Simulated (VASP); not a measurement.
# LiRhBr2 (Cmcm) in VASP: further runs

The runs below take LiRhBr2 through single point, relaxation of cell and atoms, with LDA.

Program: VASP 6.6.1. These are calculated values, not measurements. Logs are shortened: lines on timing, memory, paths and dates and some standing lists are left out, and cuts for length are marked.

## (1) The cell of the first run

Symmetry: Cmcm, No. 63, orthorhombic system. Conventional cell: a = 3.501 Å, b = 13.179 Å, c = 6.674 Å, α = 90.00°, β = 90.00°, γ = 90.00°. Within 3.7 Å of Li (site symmetry m2m) lie 6 Br at 2.48 to 3.51 Å and 3 Rh at 3.40 to 3.67 Å and 2 Li at 3.50 Å. Within 3.6 Å of Br (site symmetry 2/m) lie 2 Li at 2.50 Å and 4 Rh at 2.64 Å and 6 Br at 3.34 to 3.50 Å. Br (site symmetry m2m) has 4 Li at 2.48 to 3.51 Å and 2 Rh at 2.59 Å and 4 Br at 3.40 to 3.50 Å within 3.6 Å. Rh (site symmetry m2m) has 6 Br at 2.59 to 2.64 Å and 3 Li at 3.40 to 3.67 Å and 2 Rh at 3.50 Å within 3.7 Å.

## (2) Single point, LDA

Input file INCAR:

```
SYSTEM = LiRhBr2
PREC = Accurate
ENCUT = 520
EDIFF = 1E-7
ISMEAR = -1
SIGMA = 0.05
LREAL = .False.
LASPH = .True.
NELM = 100
ALGO = Normal
ISIF = 2
LWAVE = .False.
LCHARG = .False.
NBANDS = 42
```

Input file KPOINTS:

```
Automatic mesh
0
Gamma
  6 6 3
  0 0 0
```

Input file POSCAR:

```
LiRhBr2
1.0
    0.0000000000      3.5014907006      0.0000000000
    6.5896552907     -1.7507453503      0.0000000000
    0.0000000000      0.0000000000     -6.6740543830
Li Br Rh
2 4 2
Direct
    0.1415947500      0.2831894999      0.2500000000
    0.8584052500      0.7168105001      0.7500000000
    0.0000000000      0.0000000000      0.0000000000
    0.0000000000      0.0000000000      0.5000000000
    0.2245944378      0.4491888756      0.7500000000
    0.7754055622      0.5508111244      0.2500000000
    0.5799133179      0.1598266358      0.7500000000
    0.4200866821      0.8401733642      0.2500000000
```

Potentials or basis: VASP PAW LDA potentials, release 64 (Li_sv, Br, Rh_pv).

The run is started by

```bash
> cat potpaw_LDA.64/Li_sv/POTCAR potpaw_LDA.64/Br/POTCAR potpaw_LDA.64/Rh_pv/POTCAR > POTCAR
> mpirun -np 1 vasp_std > vasp.out
```

OUTCAR:

```text
SYSTEM = LiRhBr2
   PREC = Accurate
   ENCUT = 520
   EDIFF = 1E-7
   ISMEAR = -1
   LREAL = .False.
   LASPH = .True.
   NELM = 100
   ISIF = 2

 ion  position               nearest neighbor table
   1  0.142  0.283  0.250-   6 2.48   6 2.48   4 2.50   3 2.50
   2  0.858  0.717  0.750-   5 2.48   5 2.48   3 2.50   4 2.50
   3  0.000  0.000  0.000-   1 2.50   2 2.50   7 2.64   7 2.64   8 2.64   8 2.64
   4  0.000  0.000  0.500-   1 2.50   2 2.50   7 2.64   7 2.64   8 2.64   8 2.64
   5  0.225  0.449  0.750-   2 2.48   2 2.48   7 2.59   7 2.59
   6  0.775  0.551  0.250-   1 2.48   1 2.48   8 2.59   8 2.59
   7  0.580  0.160  0.750-   5 2.59   5 2.59   4 2.64   3 2.64   3 2.64   4 2.64
   8  0.420  0.840  0.250-   6 2.59   6 2.59   3 2.64   4 2.64   3 2.64   4 2.64

  LATTYP: Found a base centered orthorhombic cell.
 ALAT       =     3.5014907006
 B/A-ratio  =     3.7639142035
 C/A-ratio  =     1.9060608620

  Lattice vectors:

 A1 = (  -6.5896552907,   1.7507453503,   0.0000000000)
 A2 = (   6.5896552907,   1.7507453503,   0.0000000000)
 A3 = (   0.0000000000,   0.0000000000,  -6.6740543830)

Analysis of symmetry for initial positions (statically):
=====================================================================
 Subroutine PRICEL returns:
 Original cell was already a primitive cell.

 Routine SETGRP: Setting up the symmetry group for a
 base centered orthorhombic supercell.

 Subroutine GETGRP returns: Found  8 space group operations
 (whereof  4 operations were pure point group operations)
 out of a pool of  8 trial point group operations.

The static configuration has the point symmetry C_2h.
 The point group associated with its full space group is D_2h.

Analysis of symmetry for dynamics (positions and initial velocities):
=====================================================================
 Subroutine PRICEL returns:
 Original cell was already a primitive cell.

 Routine SETGRP: Setting up the symmetry group for a
 base centered orthorhombic supercell.

 Subroutine GETGRP returns: Found  8 space group operations
 (whereof  4 operations were pure point group operations)
 out of a pool of  8 trial point group operations.

The dynamic configuration has the point symmetry C_2h.
 The point group associated with its full space group is D_2h.

 Subroutine INISYM returns: Found  8 space group operations
 (whereof  4 operations are pure point group operations),
 and found     1 'primitive' translations

----------------------------------------------------------------------------------------

[... 112 lines left out ...]
   POTIM  = 0.5000    time-step for ionic-motion
   TEBEG  =    0.0;   TEEND  =   0.0 temperature during run
   PSTRESS=    0.0 pullay stress
   NELECT =      64.0000    total number of electrons
   NUPDOWN=      -1.0000    fix difference up-down
   EMIN   =  10.00;   EMAX   =-10.00  energy-range for DOS
   EFERMI =   0.00;   METHOD = LEGACY
   ISMEAR =    -1;   SIGMA  =   0.05  broadening in eV -4-tet -1-fermi 0-gaus
   EFERMI_NEDOS =   21; number of points for ismear=-14 and -15
   IALGO  =     38    algorithm
   IMIX   =      4    mixing-type and parameters
     AMIX     =   0.40;   BMIX     =  1.00
     AMIX_MAG =   1.60;   BMIX_MAG =  1.00
  volume/ion in A,a.u.               =      19.25       129.90
  Fermi-wavevector in a.u.,A,eV,Ry     =   1.221705  2.308688 20.307554  1.492563
  Thomas-Fermi vector in A             =   2.356878
   LORBIT       =      0    0 simple, 1 ext, 2 COOP (PROOUT), +10 PAW based schemes
   GGA     = CA    functional components
   LHFCALC =     F    Hartree Fock is set to
   AEXX    =    0.0000 exact exchange contribution
   IVDW    =     0    specifies the selected vdW correction
   LEPSILON=     F    determine dielectric tensor
   LRPA    =     F    only Hartree local field effects (RPA)
 non-spin polarized calculation
  energy-cutoff  :      520.00
  volume of cell :      153.99
 maximum number of plane-waves:      4195
 NGX is ok and might be reduce to    28

 number of electron      63.9999977 magnetization

 Free energy of the ion-electron system (eV)
  ---------------------------------------------------
  ext. energy  EPLUGINS =         0.00000000
  ---------------------------------------------------
  free energy    TOTEN  =       -32.70578196 eV

  energy without entropy =      -32.68080126  energy(sigma->0) =      -32.69329161

 E-fermi :   5.0443     XC(G=0): -10.2385

 val. band max:        5.0348161275   @ k =   0.0000   0.3333   0.0000
 cond. band min:       5.0711431817   @ k =   0.0000   0.1667   0.0000
 fundamental gap:      0.0363270543
 Fermi energy:         5.0442730893

 k-point     1 :       0.0000    0.0000    0.0000
  band No.  band energies     occupation
      1     -40.6920      2.00000
      2     -40.6919      2.00000
      3     -40.3978      2.00000
      4     -40.3970      2.00000
      5     -40.1685      2.00000
      6     -40.1670      2.00000
[... 1069 lines left out ...]
     41      11.5234      0.00000
     42      11.7644      0.00000

 [... further k-points ...]

------------------------ aborting loop because EDIFF is reached ----------------------------------------

  FORCE on cell =-STRESS in cart. coord.  units (eV):
  Direction    XX          YY          ZZ          XY          YZ          ZX
  --------------------------------------------------------------------------------------
  -------------------------------------------------------------------------------------
  Total        0.1714868      0.1980491      0.0943229      0.0000000      0.0000000     -0.0000000
  in kB        1.7841690      2.0605252      0.9813460      0.0000000      0.0000000     -0.0000000
  external PRESSURE =       1.6086801 kB  Pullay stress =       0.0000000 kB

 VOLUME and BASIS-vectors are now :
 -----------------------------------------------------------------------------
  energy-cutoff  :      520.00
  volume of cell :      153.99
      direct lattice vectors                 reciprocal lattice vectors
     0.000000000  3.501490701  0.000000000     0.075876503  0.285592648  0.000000000
     6.589655291 -1.750745350  0.000000000     0.151753006  0.000000000  0.000000000
     0.000000000  0.000000000 -6.674054383     0.000000000  0.000000000 -0.149833960

 POSITION                                       TOTAL-FORCE (eV/Angst)
 -----------------------------------------------------------------------------------
      1.86612      0.00000     -1.66851        -0.001281     -0.000000     -0.000000
      4.72353      1.75075     -5.00554         0.001281      0.000000     -0.000000
      0.00000      0.00000      0.00000        -0.000000     -0.000000     -0.000000
      0.00000      0.00000     -3.33703        -0.000000      0.000000     -0.000000
      2.96000      0.00000     -5.00554         0.018549      0.000000      0.000000
      3.62966      1.75075     -1.66851        -0.018549     -0.000000      0.000000
      1.05320      1.75075     -5.00554         0.002112      0.000000     -0.000000
      5.53645      0.00000     -1.66851        -0.002112      0.000000     -0.000000
 -----------------------------------------------------------------------------------
    total drift:                                0.000000     -0.000000      0.000000

  FREE ENERGIE OF THE ION-ELECTRON SYSTEM (eV)
  ---------------------------------------------------
  free  energy   TOTEN  =       -32.7057819573 eV

  energy  without entropy=      -32.6808012648  energy(sigma->0) =      -32.69329161
```

stdout:

```text
POSCAR found type information on POSCAR LiBrRh
 POSCAR found :  3 types and       8 ions
 scaLAPACK will be used
 LDA part: xc-table for (Slater(with rela. corr.)+CA(PZ))
 , standard interpolation
 POSCAR, INCAR and KPOINTS ok, starting setup
 FFT: planning ... GRIDC
 FFT: planning ... GRID_SOFT
 FFT: planning ... GRID
 WAVECAR not read
 entering main loop
```

Wall time 2.5 min (1 thread of Intel Xeon Platinum 8488C (Sapphire Rapids), shared host); peak memory 0.3 GiB.

Results:

```
Free energy            : -32.7058 eV
Largest force          : 0.019 eV/Å
Band gap on the k mesh : zero (bands 32 and 33 overlap by 0.13 eV)
```

Forces on the atoms (eV/Å):
```
Li  -0.001  0.000  0.000
Li   0.001  0.000  0.000
Br   0.000  0.000  0.000
Br   0.000  0.000  0.000
Br   0.019  0.000  0.000
Br  -0.019  0.000  0.000
Rh   0.002  0.000  0.000
Rh  -0.002  0.000  0.000
```

Caveat: the cutoff is under 1.25 times the usual one of these potentials, so pressure, stress and relaxed cells hold a basis-set (Pulay) error.

## (3) Relaxation of cell and atoms, LDA

This run uses another cell than the first one, of 23.87 Å³/atom.

Input file INCAR:

```
SYSTEM = LiRhBr2
PREC = Accurate ; ENCUT = 600
EDIFF = 1E-7 ; ISMEAR = -1
SIGMA = 0.05 ; LREAL = .FALSE.
LASPH = .TRUE. ; NELM = 100
ALGO = Normal ; ISIF = 3
LWAVE = .FALSE. ; LCHARG = .FALSE.
IBRION = 2 ; NSW = 60
EDIFFG = -0.03
```

Input file KPOINTS:

```
regular mesh
0
G
  6 6 3
  0 0 0
```

Input file POSCAR:

```
LiRhBr2
1.0
    0.0000000000      3.9760354600      0.0000000000
    6.8879074100     -1.9880177300      0.0000000000
    0.0000000000      0.0000000000     -6.9735497600
Li Br Rh
2 4 2
Direct
    0.1029000000      0.2058000000      0.2500000000
    0.8971000000      0.7942000000      0.7500000000
    0.0000000000      0.0000000000      0.0000000000
    0.0000000000      0.0000000000      0.5000000000
    0.3038000000      0.6076000000      0.7500000000
    0.6962000000      0.3924000000      0.2500000000
    0.6271000000      0.2542000000      0.7500000000
    0.3729000000      0.7458000000      0.2500000000
```

Potentials or basis: VASP PAW LDA potentials, release 64 (Li_sv, Br, Rh_pv).

The run is started by

```bash
> cat potpaw_LDA.64/Li_sv/POTCAR potpaw_LDA.64/Br/POTCAR potpaw_LDA.64/Rh_pv/POTCAR > POTCAR
> mpirun -np 1 vasp_std > vasp.out
```

Run time: 59 min. Hardware: 1 thread of Intel Xeon Platinum 8488C (Sapphire Rapids), shared host; peak memory 0.42 GiB.

Results (log left out):

```yaml
Free_energy: -32.7188 eV
Relaxed_volume: 19.29 Å³/atom
Relaxed_cell: a = 3.509 Å, b = 6.786 Å, c = 6.708 Å, α = 90.00°, β = 90.00°, γ = 104.99°
Space_group_after_relaxing_to_0.1_Å: Cmcm (No. 63)
Energy_gained_by_relaxing: 528.2 meV/atom
Ionic_steps: 27
Pressure_after_relaxing: -0.1 GPa
Largest_force_after_relaxing: 0.024 eV/Å
Band_gap_on_the_k_mesh: zero (bands 32 and 33 overlap by 0.14 eV)
```

Forces in eV/Å, atoms in the order of the input:
```
Li  -0.024  0.000  0.000
Li   0.024  0.000  0.000
Br   0.000  0.000  0.000
Br   0.000  0.000  0.000
Br  -0.017  0.000  0.000
Br   0.017  0.000  0.000
Rh  -0.008  0.000  0.000
Rh   0.008  0.000  0.000
```

Stress tensor (GPa, compression positive):
```
 0.10  0.00  0.00
 0.00 -0.12  0.00
 0.00  0.00 -0.22
```

Step by step:
```tsv
step	energy change (eV)	largest force (eV/Å)	pressure (GPa)	volume (Å³)
1	0.0000	1.3773	-5.81	190.98
2	-1.1051	1.9691	-3.63	167.97
3	-1.7048	2.6723	2.97	144.60
4	-2.4995	1.9671	4.87	139.96
5	-2.7454	1.6454	12.05	133.51
6	-2.8211	1.1121	8.51	135.93
7	-3.5445	0.7594	1.03	150.28
8	-3.6539	0.5422	-2.13	160.15
9	-3.7776	0.6143	-1.42	158.72
10	-3.9388	0.8366	1.60	154.48
11	-4.0151	0.6585	1.06	155.30
12	-4.1148	0.4960	0.04	157.67
13	-4.1151	0.4910	0.00	157.81
14	-4.1393	0.3919	-0.22	157.67
15	-4.1850	0.2321	-0.81	157.25
16	-4.1547	0.4250	-1.48	156.40
17	-4.1932	0.1579	-1.09	156.99
18	-4.2043	0.0777	0.49	152.75
19	-4.2057	0.0994	0.09	153.78
20	-4.2095	0.0951	0.06	153.71
21	-4.2156	0.0926	0.00	153.47
22	-4.2159	0.1020	-0.01	153.41
23	-4.2197	0.0677	0.13	153.27
24	-4.2219	0.0165	0.37	153.05
25	-4.2241	0.0262	0.04	153.93
26	-4.2244	0.0310	-0.13	154.38
27	-4.2254	0.0238	-0.08	154.31
```

Final structure:
```cif
data_structure
_symmetry_space_group_name_H-M 'P 1'
_symmetry_Int_Tables_number 1
_cell_length_a 3.5093
_cell_length_b 6.7862
_cell_length_c 6.7077
_cell_angle_alpha 90.000
_cell_angle_beta 90.000
_cell_angle_gamma 104.985
_cell_volume 154.31
loop_
_atom_site_label
_atom_site_type_symbol
_atom_site_fract_x
_atom_site_fract_y
_atom_site_fract_z
_atom_site_occupancy
Li1 Li 0.14160 0.28319 0.25000 1
Li2 Li 0.85840 0.71681 0.75000 1
Br1 Br 0.00000 0.00000 0.00000 1
Br2 Br 0.00000 0.00000 0.50000 1
Br3 Br 0.22536 0.45072 0.75000 1
Br4 Br 0.77464 0.54928 0.25000 1
Rh1 Rh 0.57979 0.15958 0.75000 1
Rh2 Rh 0.42021 0.84042 0.25000 1
```

Levels at points of the mesh, in eV from the Fermi level:
| k point | band 28 | band 29 | band 30 | band 31 | band 32 | band 33 | band 34 | band 35 | band 36 | band 37 |
| --- | --- | --- | --- | --- | --- | --- | --- | --- | --- | --- |
| (0.00, 0.00, 0.00) | -1.25 | -0.84 | -0.48 | -0.14 | 0.04 | 0.43 | 0.99 | 1.53 | 3.81 | 4.69 |
| (0.50, 0.00, 0.00) | -0.74 | -0.68 | -0.61 | -0.42 | -0.33 | 0.81 | 1.68 | 1.70 | 3.20 | 4.46 |
| (0.00, 0.50, 0.00) | -1.26 | -0.76 | -0.44 | -0.13 | -0.02 | 0.46 | 0.99 | 2.70 | 3.26 | 3.58 |

Caveat: the cutoff is under 1.25 times the usual one of these potentials, so pressure, stress and relaxed cells hold a basis-set (Pulay) error; the volume moved by over 15 % at a fixed basis, so the end points are rough.

The gap in the log of VASP goes by the Fermi energy; the results here count the filled bands.